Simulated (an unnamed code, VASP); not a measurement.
# Ti3H: VASP beside the unnamed code

File INCAR:

```
SYSTEM = Ti3H
PREC     = Accurate       ! precision mode
ENCUT    = 520            ! plane-wave cutoff, eV
EDIFF    = 1E-6           ! SCF threshold, eV
ISMEAR   = 0              ! smearing method
SIGMA    = 0.1            ! smearing width, eV
LREAL    = .False.        ! projectors in reciprocal space
LASPH    = .True.         ! aspherical terms in the spheres
NELM     = 60             ! most SCF steps
ALGO     = Normal         ! electronic algorithm
ISIF     = 2              ! what is computed and relaxed
LWAVE    = .False.        ! write WAVECAR
LCHARG   = .True.         ! write CHGCAR
LDIPOL   = .True.       
IDIPOL   = 3            
DIPOL    = 0.5 0.5 0.336
GGA      = PE             ! functional
LELF     = .True.         ! ELF
LVHAR    = .True.       
LVACPOTAV= .True.       
NBANDS   = 47             ! bands
```

KPOINTS

```
regular mesh
0
Gamma
  6 6 1
  0 0 0
```

File POSCAR:

```
Ti3H
1.0
    4.6039800811      0.0000000000      0.0000000000
   -2.3019900405      3.9871637087      0.0000000000
    0.0000000000      0.0000000000     22.4969948581
Ti H
6 2
Direct
    0.6666666667      0.3333333333      0.1778015253
    0.3333333333      0.6666666667      0.2195752601
    0.0000000000      0.0000000000      0.2613489950
    0.6666666667      0.3333333333      0.2980583739
    0.3333333333      0.6666666667      0.3304600279
    0.0000000000      0.0000000000      0.3776946615
    0.2757109188      0.7242890812      0.5110458055
    0.3909557479      0.6090442521      0.5110458055
```

Input for the unnamed code:

```yaml
crystal:
  lattice:
    - [4.6039800811, 0.0, 0.0]
    - [-2.3019900405, 3.9871637087, 0.0]
    - [0.0, 0.0, 22.4969948581]
  atoms:
    - { symbol: Ti, position: [0.6666666667, 0.3333333333, 0.1778015253] }
    - { symbol: Ti, position: [0.3333333333, 0.6666666667, 0.2195752601] }
    - { symbol: Ti, position: [0.0, 0.0, 0.261348995] }
    - { symbol: Ti, position: [0.6666666667, 0.3333333333, 0.2980583739] }
    - { symbol: Ti, position: [0.3333333333, 0.6666666667, 0.3304600279] }
    - { symbol: Ti, position: [0.0, 0.0, 0.3776946615] }
    - { symbol: H, position: [0.2757109188, 0.7242890812, 0.5110458055] }
    - { symbol: H, position: [0.3909557479, 0.6090442521, 0.5110458055] }
basis:
  ecutwfc: 420
kpoints:
  mp_grid: { grid: [6, 6, 1] }
hamiltonian:
  xc: pbe
scf:
  occupations: { method: gaussian, width: 0.1 }
output:
  forces: true
  eigenvalues: true
efield:
  axis: 3
  dipole_correction: true
  ramp_width: 0.04
```

Alike in both runs: task single point; functional PBE; k mesh 6 × 6 × 1; occupations gaussian, width 0.1 eV; no spin polarisation.

|  | VASP | unnamed code |
| --- | --- | --- |
| version | VASP 6.6.1 | unnamed code |
| potentials or method | VASP PAW PBE potentials, release 64 (Ti_sv, H) | scalar-relativistic, plane waves, PAW |
| plane-wave cutoff (eV) | 520 | 420 |
| valence electrons in the cell | 74 | 74 |

```tsv
	VASP	unnamed code	unnamed code less VASP
gap on the k mesh at the Fermi level (eV)	none	none	-
rms of the force components (eV/Å)	1.015	1.015	+0.0002
work function, face that differs most (eV)	3.25	3.24	-0.002
```

Atom by atom the forces differ by 0.006 eV/Å (rms over components). A gap of «none» marks a metal or a gap that the smearing closes.

Run times:

- unnamed code: 28 s of wall time on 1 thread of an Arm Neoverse V1, started by `dft run input.yaml --threads 1 --pin off --max-ram 3072MiB --backend cpu --events-out ev --progress --plain --runs-dir out`.

Each run was timed once on a host shared with other jobs, which can slow it. A run may also have computed things that aren't shown. The unnamed code was a development build.
